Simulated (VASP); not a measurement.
Wanted: the native input for a VASP 6.6.1 run.

```yaml
Task: single point
Functional: PBE
Potentials_or_basis: VASP PAW PBE potentials, release 64 (Nd_3, Al, O), 4f in core
Cutoff: 600 eV
k_mesh: 6 × 6 × 6
Occupations: gaussian, width 0.1 eV
Spin: no spin polarisation
Dipole_correction: no
Mended: yes
Further_INCAR_settings: ALGO = Normal; EDIFF = 1e-06; NBANDS = 41
```

The structure of Nd2AlO lies in POSCAR:

```
Nd2AlO
1.0
    0.0000000000      5.1758948435      5.1758948435
    5.1758948435      0.0000000000      5.1758948435
    5.1758948435      5.1758948435      0.0000000000
Nd Al O
4 2 2
Direct
    0.6250000000      0.6250000000      0.6250000000
    0.6250000000      0.6250000000      0.1250000000
    0.6250000000      0.1250000000      0.6250000000
    0.1250000000      0.6250000000      0.6250000000
    0.2500000000      0.2500000000      0.2500000000
    0.0000000000      0.0000000000      0.0000000000
    0.7500000000      0.7500000000      0.7500000000
    0.5000000000      0.5000000000      0.5000000000
```

The cell was built from a structure type or drawn by symmetry, and may not be a known phase.

These files were run (other wordings do the same):

INCAR

```
SYSTEM = Nd2AlO
ALGO = Normal ; EDIFF = 1E-6
ENCUT = 600 ; GGA = PE
GGA_COMPAT = .FALSE. ; ISIF = 2
ISMEAR = 0 ; LASPH = .TRUE.
LCHARG = .TRUE. ; LELF = .TRUE.
LMAXMIX = 6 ; LREAL = .FALSE.
LVHAR = .TRUE. ; LWAVE = .FALSE.
NBANDS = 41 ; NELM = 200
PREC = Accurate ; SIGMA = 0.1
```

KPOINTS

```
k-points
0
G
  6 6 6
  0 0 0
```

Potentials or basis: VASP PAW PBE potentials, release 64 (Nd_3, Al, O), 4f in core.

Launch:

```bash
$ cat potpaw_PBE.64/Nd_3/POTCAR potpaw_PBE.64/Al/POTCAR potpaw_PBE.64/O/POTCAR > POTCAR
$ mpirun -np 1 vasp_std > vasp.out
```

Results of the run:

- Pressure: 0.1 GPa
- Band gap on the k mesh: zero (bands 31 and 32 overlap by 0.33 eV)

Caveat: spin-orbit coupling is left out, which moves the levels of the heavy elements; the 4f electrons are frozen in the core, so they carry no moment and show no levels; the run has no spin polarisation.

Wall time 2.8 min on 1 thread of Intel(R) Xeon(R) 6975P-C (Granite Rapids) (shared host), peak memory 0.56 GiB.
